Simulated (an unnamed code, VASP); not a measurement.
## Two plane-wave programs on Si8O

The input INCAR:

```
  PREC = Accurate
  ENCUT = 520
  EDIFF = 1E-6
  ISMEAR = 0
  SIGMA = 0.05
  LREAL = False
  LASPH = True
  NELM = 150
  ALGO = Normal
  ISIF = 2
  LWAVE = False
  LCHARG = False
  ISPIN = 2
  MAGMOM = 0 0 0 0 0 0 0 0 2
  LORBIT = 11
  LDIPOL = True
  IDIPOL = 3
  DIPOL = 0.5 0.5 0.311
  GGA = PE
  IVDW = 12
  NBANDS = 33
```

KPOINTS

```
Automatic mesh
0
Gamma
  7 4 1
```

POSCAR

```
Si8O
1.0
    3.8155170209      0.0000000000      0.0000000000
    0.0000000000      6.3129357835      0.0000000000
    0.0000000000      0.0000000000     21.3318711348
Si O
8 1
Direct
    0.0000000000      0.9369021389      0.1875128522
    0.0000000000      0.5630978611      0.1875128522
    0.5000000000      0.4369021389      0.2391466205
    0.5000000000      0.0630978611      0.2391466205
    0.5000000000      0.9332664455      0.3430438269
    0.5000000000      0.5667335545      0.3430438269
    0.0000000000      0.4266292811      0.3858954089
    0.0000000000      0.0733707189      0.3858954089
    0.3333333333      0.9266292811      0.4890274777
```

Input for the unnamed code:

```yaml
crystal:
  lattice:
    - [3.8155170209, 0.0, 0.0]
    - [0.0, 6.3129357835, 0.0]
    - [0.0, 0.0, 21.3318711348]
  atoms:
    - { symbol: Si, position: [0.0, 0.9369021389, 0.1875128522] }
    - { symbol: Si, position: [0.0, 0.5630978611, 0.1875128522] }
    - { symbol: Si, position: [0.5, 0.4369021389, 0.2391466205] }
    - { symbol: Si, position: [0.5, 0.0630978611, 0.2391466205] }
    - { symbol: Si, position: [0.5, 0.9332664455, 0.3430438269] }
    - { symbol: Si, position: [0.5, 0.5667335545, 0.3430438269] }
    - { symbol: Si, position: [0.0, 0.4266292811, 0.3858954089] }
    - { symbol: Si, position: [0.0, 0.0733707189, 0.3858954089] }
    - { symbol: O, position: [0.3333333333, 0.9266292811, 0.4890274777], spin: 2.0 }
basis:
  ecutwfc: 420
kpoints:
  mp_grid: { grid: [7, 4, 1] }
hamiltonian:
  xc: pbe
  pseudopotentials: { kind: paw, paw: { folder: soft_1 } }
  dispersion: d3bj
scf:
  occupations: { method: gaussian, width: 0.05 }
output:
  forces: true
  eigenvalues: true
  populations: true
  write_density: true
  write_potential: true
  elf: true
  volumetric_format: npy
magnetization:
  spin_polarized: true
efield:
  axis: 3
  dipole_correction: true
  ramp_width: 0.04
```

Alike in both runs: task single point; functional PBE; dispersion D3(BJ); k mesh 7 × 4 × 1; occupations gaussian, width 0.05 eV; collinear spin.

```csv
,VASP,unnamed code
version,VASP 6.6.1,unnamed code
potentials or method,"VASP PAW PBE potentials, release 64 (Si, O)","scalar-relativistic, plane waves, PAW"
plane-wave cutoff (eV),520,420
valence electrons in the cell,38,38
```

|  | VASP | unnamed code | unnamed code less VASP |
| --- | --- | --- | --- |
| gap on the k mesh at the Fermi level (eV) | none | none | - |
| rms of the force components (eV/Å) | 0.594 | 0.595 | +0.0012 |
| net moment per atom (μB) | 0.16 | 0.16 | 0.000 |
| size of the moment on the site where the two differ most (μB) | 1.10 | 1.34 | +0.235 |

Site moments also hang on the region over which each program counts them. Atom by atom the forces differ by 0.002 eV/Å (rms over components). A gap of «none» marks a metal or a gap that the smearing closes. The unnamed code's warnings: xc potential rough in thin density.

Time and hardware:

|  | unnamed code | VASP |
| --- | --- | --- |
| wall time | 163 s | not given |
| run on | 1 thread | 1 core |
| processor | Arm Neoverse V1 | Intel Xeon 8259CL |
| launch command | `dft run input.yaml --threads 1 --pin off --max-ram 3072MiB --backend cpu --events-out ev --progress --plain --runs-dir out` | `mpirun -np 1 vasp_std > vasp.out` |

Each run was timed once on a shared host, so it is rough. A run may also have computed things that aren't shown. The unnamed code was a development build.
